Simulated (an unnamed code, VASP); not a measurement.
BN: VASP beside the unnamed code

```xyz
2
Lattice="0.0000 1.7345 1.7345 1.7345 0.0000 1.7345 1.7345 1.7345 0.0000" Properties=species:S:1:pos:R:3 pbc="T T T"
B     0.0000    0.0000    0.0000
N     0.8673    0.8673    0.8673
```

Alike in both runs: task single point; functional LDA; k mesh 12 × 12 × 12; occupations gaussian, width 0.02 eV; no spin polarisation.

|  | VASP | unnamed code |
| --- | --- | --- |
| version | VASP 6.6.1 | unnamed code |
| potentials or method | VASP PAW LDA potentials, release 64 (B, N), cutoff 600 eV | scalar-relativistic, plane waves, PAW |
| valence electrons in the cell | 8 | 8 |

|  | VASP | unnamed code | unnamed code less VASP |
| --- | --- | --- | --- |
| gap on the k mesh at the Fermi level (eV) | 4.48 | 4.50 | +0.015 |
| least direct gap on the mesh (eV) | 9.27 | 9.28 | +0.009 |

LDA's correlation is that of Perdew and Zunger in VASP and of Perdew and Wang (1992) in the unnamed code.

How long it took:

- unnamed code: 0.61 s of wall time on 4 threads of an Arm Neoverse V1, started by `dft run input.yaml --threads 4 --pin off --max-ram 10240MiB --backend cpu --events-out ev --progress --plain --runs-dir out`.

Each time is that of a single run on a host shared with other jobs, which can slow it. A run may also have computed things that aren't shown. The unnamed code was a development build. These times show the scale of the cost.
